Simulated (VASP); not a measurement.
Set up this calculation in VASP 6.6.1, as the native input.

| Property | Result |
| --- | --- |
| Task | single point |
| Functional | PBE |
| Potentials or basis | VASP PAW PBE potentials, release 64 (Zn, Cd, Se, S) |
| Cutoff | 500 eV |
| k mesh | 3 × 3 × 3 |
| Occupations | gaussian, width 0.15 eV |
| Spin | no spin polarisation |
| Dipole correction | no |
| Further INCAR settings | ALGO = Normal; EDIFF = 1e-06; NBANDS = 36 |

The structure of Zn2CdSeS2 lies in POSCAR:

```
Zn2CdSeS2
1.0
   -2.1655903720      4.2204879104      3.8534367153
    2.1655903720     -4.2204879104      3.8534367153
    2.1655903720      4.2204879104     -3.8534367153
Zn Cd Se S
2 1 1 2
Direct
    0.2372545384      0.7372545384      0.5000000000
    0.7627454616      0.2627454616      0.5000000000
    0.0000000000      0.0000000000      0.0000000000
    0.5000000000      0.5000000000      0.0000000000
    0.3184275301      0.0000000000      0.3184275301
    0.6815724699      0.0000000000      0.6815724699
```

The cell was generated, and may not be a known phase.

These files were run (other wordings do the same):

INCAR

```
ALGO = Normal ; EDIFF = 1E-6
ENCUT = 500 ; GGA = PE
GGA_COMPAT = F ; ISIF = 2
ISMEAR = 0 ; LASPH = T
LCHARG = F ; LREAL = F
LWAVE = F ; NBANDS = 36
NELM = 120 ; PREC = Accurate
SIGMA = 0.15
```

KPOINTS

```
k-points
0
Gamma
  3 3 3
```

Potentials or basis: VASP PAW PBE potentials, release 64 (Zn, Cd, Se, S).

Run with:

```sh
$ cat potpaw_PBE.64/Zn/POTCAR potpaw_PBE.64/Cd/POTCAR potpaw_PBE.64/Se/POTCAR potpaw_PBE.64/S/POTCAR > POTCAR
$ mpirun -np 1 vasp_std > vasp.out
```

It gave:

| Property | Result |
| --- | --- |
| Pressure | 0.0 GPa |
| Largest force | 0.014 eV/Å |
| Band gap on the k mesh | zero (bands 27 and 28 overlap by 0.85 eV) |

Caveat: the k points lie up to 0.54 Å⁻¹ apart, too coarse for converged energies and pressures of a metal.

Wall time 61 s on 1 thread of Intel Xeon 8481C, on a shared host, peak memory 0.34 GiB.
